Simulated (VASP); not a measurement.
Set up this calculation in VASP 6.6.1, as the native input.

- Task: electric field gradients
- Functional: LDA
- Potentials or basis: VASP PAW LDA potentials, release 64 (Zn, O_h)
- Cutoff: 1000 eV
- k mesh: 11 × 11 × 6
- Occupations: fermi-dirac, width 0.02 eV
- Spin: no spin polarisation
- Dipole correction: no
- Further INCAR settings: ALGO = Normal; EDIFF = 1e-08; NBANDS = 26

The structure of ZnO lies in POSCAR:

```
ZnO
1.0
    3.2054825469      0.0000000000      0.0000000000
   -1.6027412734      2.7760293170      0.0000000000
    0.0000000000      0.0000000000      5.1334697570
Zn O
2 2
Direct
    0.3333333333      0.6666666667      0.0000000000
    0.6666666667      0.3333333333      0.5000000000
    0.3333333333      0.6666666667      0.3821000000
    0.6666666667      0.3333333333      0.8821000000
```

One way to write it, as run:

INCAR

```
  PREC = Accurate
  ENCUT = 1000
  EDIFF = 1E-8
  ISMEAR = -1
  SIGMA = 0.02
  LREAL = F
  LASPH = T
  NELM = 120
  ALGO = Normal
  ISIF = 2
  LWAVE = F
  LCHARG = F
  GGA = CA
  LEFG = T
  NBANDS = 26
  GGA_COMPAT = F
```

KPOINTS

```
regular mesh
0
Gamma
  11 11 6
```

Potentials or basis: VASP PAW LDA potentials, release 64 (Zn, O_h).

Launch:

```bash
$ cat potpaw_LDA.64/Zn/POTCAR potpaw_LDA.64/O_h/POTCAR > POTCAR
$ mpirun -np 1 vasp_std > vasp.out
```

It gave:

```
Pressure                                : 0.1 GPa
Largest force                           : 0.042 eV/Å
Band gap on the k mesh                  : 0.81 eV
Largest electric field gradient by atom : Zn +8.2; O -3.5 V/Å²
```

Caveat: without QUAD_EFG the Cq values of the log hold for a quadrupole moment of 1 mb, not for the nuclei.

It took 4.9 min on 1 thread of Intel(R) Xeon(R) Platinum 8259CL CPU @ 2.50GHz (Skylake/Cascade Lake), on a shared host, peak memory 0.32 GiB.
